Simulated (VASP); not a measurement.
Set up this calculation in VASP 6.6.1, as the native input.

```yaml
Task: single point
Functional: r2SCAN
Potentials_or_basis: VASP PAW PBE potentials, release 64 (Pb_d, Te)
Cutoff: 520 eV
k_mesh: 4 × 4 × 4
Occupations: fermi-dirac, width 0.146 eV
Spin: no spin polarisation
Dipole_correction: no
Further_INCAR_settings: ALGO = Normal; EDIFF = 1e-06; NBANDS = 20
```

Crystal: Te2Pb.

```
Pb Te
1.0
     0.00000    3.79661    3.79661
     3.79661    0.00000    3.79661
     3.79661    3.79661    0.00000
Pb Te
1 2
Direct
  0.99137 0.00363 0.00016
  0.27373 0.25482 0.24464
  0.74029 0.73929 0.75510
```

These files were run (other wordings do the same):

POSCAR

```
Te2Pb
1.0
    0.0000000000      3.7966139269      3.7966139269
    3.7966139269      0.0000000000      3.7966139269
    3.7966139269      3.7966139269      0.0000000000
Pb Te
1 2
Direct
   -0.0086303218      0.0036263893      0.0001609329
    0.2737290438      0.2548211429      0.2446383851
    0.7402850419      0.7392902081      0.7551003487
```

INCAR.step1

```
SYSTEM = Te2Pb
PREC = Accurate
ENCUT = 520
ISMEAR = -1
SIGMA = 0.146
LREAL = .False.
LASPH = .True.
NELM = 100
NBANDS = 20
GGA = PE
ALGO = Normal
EDIFF = 1E-4
LWAVE = .True.
LCHARG = .False.
```

INCAR.step2

```
SYSTEM = Te2Pb
PREC = Accurate
ENCUT = 520
EDIFF = 1E-6
ISMEAR = -1
SIGMA = 0.146
LREAL = .False.
LASPH = .True.
NELM = 100
ALGO = Normal
ISIF = 2
LWAVE = .False.
LCHARG = .True.
METAGGA = R2SCAN
LMIXTAU = .True.
LELF = .True.
LVHAR = .True.
NBANDS = 20
ISTART = 1
```

KPOINTS

```
Automatic mesh
0
Gamma
  4 4 4
  0 0 0
```

Potentials or basis: VASP PAW PBE potentials, release 64 (Pb_d, Te).

Launch:

```bash
$ cat potpaw_PBE.64/Pb_d/POTCAR potpaw_PBE.64/Te/POTCAR > POTCAR
$ cp INCAR.step1 INCAR
$ mpirun -np 1 vasp_std > vasp.out
$ cp INCAR.step2 INCAR
$ mpirun -np 1 vasp_std > vasp.out
```

It gave:

| Quantity | Value |
| --- | --- |
| Pressure | 0.4 GPa |
| Largest force | 0.300 eV/Å |
| Band gap on the k mesh | zero (band 13 reaches 5.32 eV, above the bottom of band 14 at 3.80 eV) |

Caveat: the PAW data sets were made with another functional, which shifts forces and pressure a little; spin-orbit coupling is left out, which moves the levels of the heavy elements.

Wall time 3 min on 1 thread of AMD EPYC 9R45 96-Core Processor (Zen 5), on a shared host, peak memory 0.27 GiB.
